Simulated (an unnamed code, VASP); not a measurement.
**Re in VASP and in the unnamed code**

```
CELL_PARAMETERS angstrom
-2.51148 2.51148 1.30681
2.51148 -2.51148 1.30681
2.51148 2.51148 -1.30681
ATOMIC_POSITIONS crystal
Re 0.00000 0.00000 0.00000
Re 0.75000 0.25000 0.50000
```

Alike in both runs: functional PBE; k mesh 8 × 8 × 8; occupations gaussian, width 0.1 eV; no spin polarisation.

The unnamed code relaxed the structure, and its values are those at the end. VASP's run is a single point on that final structure, the one shown.

```csv
,VASP,unnamed code
version,VASP 6.6.1,unnamed code
potentials or method,"VASP PAW PBE potentials, release 64 (Re)","scalar-relativistic, plane waves, PAW"
plane-wave cutoff (eV),600,420
valence electrons in the cell,14,30
```

```tsv
	VASP	unnamed code	unnamed code less VASP
gap on the k mesh at the Fermi level (eV)	none	none	-
pressure (GPa)	-0.8	0.1	+0.88
```

A gap of «none» marks a metal or a gap that the smearing closes. VASP's potentials hold 14 valence electrons a cell and the unnamed code's 30, so a difference there can come from the potentials and not from the codes.

Spin-orbit coupling is off throughout.
